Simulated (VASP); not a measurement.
Write the native input for VASP 6.6.1 that does the following.

```
Task                   : single point
Functional             : LDA
Potentials or basis    : VASP PAW LDA potentials, release 64 (S, Mo_sv)
Cutoff                 : 400 eV
k mesh                 : 12 × 12 × 1
Occupations            : gaussian, width 0.03 eV
Spin                   : no spin polarisation
Dipole correction      : yes
Further INCAR settings : ALGO = Normal; EDIFF = 1e-06; NBANDS = 20; NELMDL = -8
```

The structure of MoS2 lies in POSCAR:

```
MoS2
1.0
    3.1200732043      0.0000000000      0.0000000000
   -1.5600366021      2.7020626566      0.0000000000
    0.0000000000      0.0000000000     30.0399999981
S Mo
2 1
Direct
    0.6666666667      0.3333333333      0.2332572952
    0.6666666667      0.3333333333      0.3366494958
    0.3333333333      0.6666666667      0.2849533955
```

One way to write it, as run:

INCAR

```
SYSTEM = MoS2
ALGO = Normal
DIPOL = 0.5 0.5 0.285
EDIFF = 1E-6
ENCUT = 400
GGA = CA
GGA_COMPAT = .FALSE.
IDIPOL = 3
ISIF = 2
ISMEAR = 0
LASPH = .TRUE.
LCHARG = .FALSE.
LDIPOL = .TRUE.
LREAL = .FALSE.
LWAVE = .FALSE.
NBANDS = 20
NELM = 120
NELMDL = -8
PREC = Accurate
SIGMA = 0.03
```

KPOINTS

```
k-points
0
G
  12 12 1
  0 0 0
```

Potentials or basis: VASP PAW LDA potentials, release 64 (S, Mo_sv).

The run is started by

```console
$ cat potpaw_LDA.64/S/POTCAR potpaw_LDA.64/Mo_sv/POTCAR > POTCAR
$ mpirun -np 1 vasp_std > vasp.out
```

It gave:

| Item | Value |
| --- | --- |
| Largest force | 0.014 eV/Å |
| Band gap on the k mesh | 1.87 eV |

Run time: 56 s on 1 thread of Intel Xeon 8481C, on a shared host, peak memory 0.24 GiB.
